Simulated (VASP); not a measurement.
# Be3CdSe4 in VASP: further runs, part 2 of 2

VASP 6.6.1. Earlier steps stand in the parts before.

## (3) Single point, PBE

INCAR reads:

```
PREC     = Accurate       # precision mode
ENCUT    = 520            # plane-wave cutoff, eV
EDIFF    = 1E-6           # SCF threshold, eV
ISMEAR   = 0              # smearing method
SIGMA    = 0.1            # smearing width, eV
LREAL    = False          # projectors in reciprocal space
LASPH    = True           # aspherical terms in the spheres
NELM     = 100            # most SCF steps
ALGO     = Normal         # electronic algorithm
ISIF     = 2              # what is computed and relaxed
LWAVE    = False          # write WAVECAR
LCHARG   = False          # write CHGCAR
GGA      = PE             # functional
NBANDS   = 31             # bands
```

KPOINTS reads:

```
regular mesh
0
Gamma
  4 4 2
```

POSCAR reads:

```
Be3CdSe4
1.0
    3.7972681180     -0.0000857549     -0.0027400023
   -0.0000919241      3.7976930683      0.0052616724
   -0.0076252922      0.0143368228     11.1103856826
Be Cd Se
3 1 4
Direct
    0.4998272313      0.5004383161      0.2739638760
    0.5005835855      0.4999674529      0.7260839764
    0.0000579222     -0.0002530872      0.4999840874
    0.0005000670      0.0012759073      0.9999959595
    0.4997751211     -0.0001674900      0.3872308840
   -0.0000794909      0.4988306157      0.6128403370
    0.5002647013     -0.0007402525      0.8358418670
    0.9990708626      0.5006485376      0.1640590126
```

Potentials or basis: VASP PAW PBE potentials, release 64 (Be, Cd, Se).

Launch:

```
cat potpaw_PBE.64/Be/POTCAR potpaw_PBE.64/Cd/POTCAR potpaw_PBE.64/Se/POTCAR > POTCAR
mpirun -np 1 vasp_std > vasp.out
```

OUTCAR:

```text
PREC = Accurate
   ENCUT = 520
   EDIFF = 1E-6
   ISMEAR = 0
   LREAL = False
   LASPH = True
   NELM = 100
   ISIF = 2
   GGA = PE

 ion  position               nearest neighbor table
   1  0.500  0.500  0.274-   8 2.26   8 2.26   5 2.28   5 2.28
   2  0.501  0.500  0.726-   7 2.26   7 2.26   6 2.28   6 2.28
   3  0.000  1.000  0.500-   5 2.27   5 2.28   6 2.28   6 2.28
   4  0.001  0.001  1.000-   8 2.63   7 2.63   7 2.63   8 2.63
   5  0.500  1.000  0.387-   3 2.27   3 2.28   1 2.28   1 2.28
   6  1.000  0.499  0.613-   3 2.28   3 2.28   2 2.28   2 2.28
   7  0.500  0.999  0.836-   2 2.26   2 2.26   4 2.63   4 2.63
   8  0.999  0.501  0.164-   1 2.26   1 2.26   4 2.63   4 2.63

  LATTYP: Found a triclinic cell.
 ALAT       =    11.1103975494
 B/A-ratio  =     0.3418146558
 C/A-ratio  =     0.3417761687
 COS(alpha) =     0.0000477882
 COS(beta)  =     0.0014079204
 COS(gamma) =     0.0026759012

  Lattice vectors:

 A1 = (  -0.0076252922,   0.0143368228,  11.1103856826)
 A2 = (  -0.0000919241,   3.7976930683,   0.0052616724)
 A3 = (  -3.7972681180,   0.0000857549,   0.0027400023)

Analysis of symmetry for initial positions (statically):
=====================================================================
 Subroutine PRICEL returns:
 Original cell was already a primitive cell.

 Routine SETGRP: Setting up the symmetry group for a
 triclinic supercell.

 Subroutine GETGRP returns: Found  1 space group operations
 (whereof  1 operations were pure point group operations)
 out of a pool of  2 trial point group operations.

The static configuration has the point symmetry C_1 .

Analysis of symmetry for dynamics (positions and initial velocities):
=====================================================================
 Subroutine PRICEL returns:
 Original cell was already a primitive cell.

[... 136 lines left out ...]
  Fermi-wavevector in a.u.,A,eV,Ry     =   1.047735  1.979932 14.935781  1.097749
  Thomas-Fermi vector in A             =   2.182628
   LORBIT       =      0    0 simple, 1 ext, 2 COOP (PROOUT), +10 PAW based schemes
   GGA     = PE    functional components
   LHFCALC =     F    Hartree Fock is set to
   AEXX    =    0.0000 exact exchange contribution
   IVDW    =     0    specifies the selected vdW correction
   LEPSILON=     F    determine dielectric tensor
   LRPA    =     F    only Hartree local field effects (RPA)
 non-spin polarized calculation
 Gauss-broadening in eV      SIGMA  =   0.10
  energy-cutoff  :      520.00
  volume of cell :      160.22
 maximum number of plane-waves:      4338
   NGX = 15   NGY = 15   NGZ = 41

 number of electron      41.9999998 magnetization

 Free energy of the ion-electron system (eV)
  ---------------------------------------------------
  ext. energy  EPLUGINS =         0.00000000
  ---------------------------------------------------
  free energy    TOTEN  =       -31.54592026 eV

  energy without entropy =      -31.54592026  energy(sigma->0) =      -31.54592026

 E-fermi :   3.1396     XC(G=0):  -9.2364

 val. band max:        2.6838745560   @ k =   0.0000   0.0000   0.0000
 cond. band min:       4.8629063551   @ k =   0.0000   0.0000   0.0000
 fundamental gap:      2.1790317991
 Fermi energy:         3.1395739913

 k-point     1 :       0.0000    0.0000    0.0000
  band No.  band energies     occupation
      1     -10.9169      2.00000
      2     -10.4216      2.00000
      3     -10.0416      2.00000
      4      -9.4186      2.00000
      5      -5.5090      2.00000
      6      -5.4177      2.00000
[... 669 lines left out ...]
     30      11.0654      0.00000
     31      11.0673      0.00000

------------------------ aborting loop because EDIFF is reached ----------------------------------------

  FORCE on cell =-STRESS in cart. coord.  units (eV):
  Direction    XX          YY          ZZ          XY          YZ          ZX
  --------------------------------------------------------------------------------------
  -------------------------------------------------------------------------------------
  Total        0.2133268      0.2091353      0.2438204      0.0011632     -0.1145060      0.0508442
  in kB        2.1332253      2.0913114      2.4381552      0.0116315     -1.1450375      0.5084318
  external PRESSURE =       2.2208973 kB  Pullay stress =       0.0000000 kB

 VOLUME and BASIS-vectors are now :
 -----------------------------------------------------------------------------
  energy-cutoff  :      520.00
  volume of cell :      160.22
      direct lattice vectors                 reciprocal lattice vectors
     3.797268118 -0.000085755 -0.002740002     0.263347350  0.000006124  0.000180733
    -0.000091924  3.797693068  0.005261672     0.000005701  0.263318222 -0.000339781
    -0.007625292  0.014336823 11.110385683     0.000064943 -0.000124701  0.090006082

 POSITION                                       TOTAL-FORCE (eV/Angst)
 -----------------------------------------------------------------------------------
      1.89584      1.90440      3.04511        -0.011936     -0.000643     -0.022179
      1.89527      1.90909      8.06833        -0.007694     -0.012775      0.017152
     -0.00368      3.80390      5.56028        -0.001713     -0.009219      0.005782
     -0.00573      0.01918     11.11035         0.003686      0.005626     -0.003802
      1.89474      3.80257      4.30618        -0.000043      0.003024      0.005157
      3.79225      1.90311      6.80878         0.009173      0.020167     -0.014297
      1.89317      3.80682      9.29041        -0.004469      0.002513     -0.033990
      3.79244      1.90358      1.82266         0.012995     -0.008694      0.046177
 -----------------------------------------------------------------------------------
    total drift:                                0.000137      0.000342     -0.000006

  FREE ENERGIE OF THE ION-ELECTRON SYSTEM (eV)
  ---------------------------------------------------
  free  energy   TOTEN  =       -31.5459202568 eV

  energy  without entropy=      -31.5459202568  energy(sigma->0) =      -31.54592026
```

Run time: 2 min. Hardware: 1 thread of Intel Xeon Platinum 8259CL at 2.50GHz (Skylake/Cascade Lake), shared host; peak memory 0.29 GiB.

What came out:

```
Free energy            : -31.5459 eV
Pressure               : 0.2 GPa
Largest force          : 0.049 eV/Å
Band gap on the k mesh : 2.18 eV
```

Forces in eV/Å, atoms in the order of the input:
```
Be  -0.012 -0.001 -0.022
Be  -0.008 -0.013  0.017
Be  -0.002 -0.009  0.006
Cd   0.004  0.006 -0.004
Se   0.000  0.003  0.005
Se   0.009  0.020 -0.014
Se  -0.004  0.003 -0.034
Se   0.013 -0.009  0.046
```

Stress tensor (GPa, compression positive):
```
 0.21  0.00  0.05
 0.00  0.21 -0.11
 0.05 -0.11  0.24
```

A k mesh can miss the band edges.
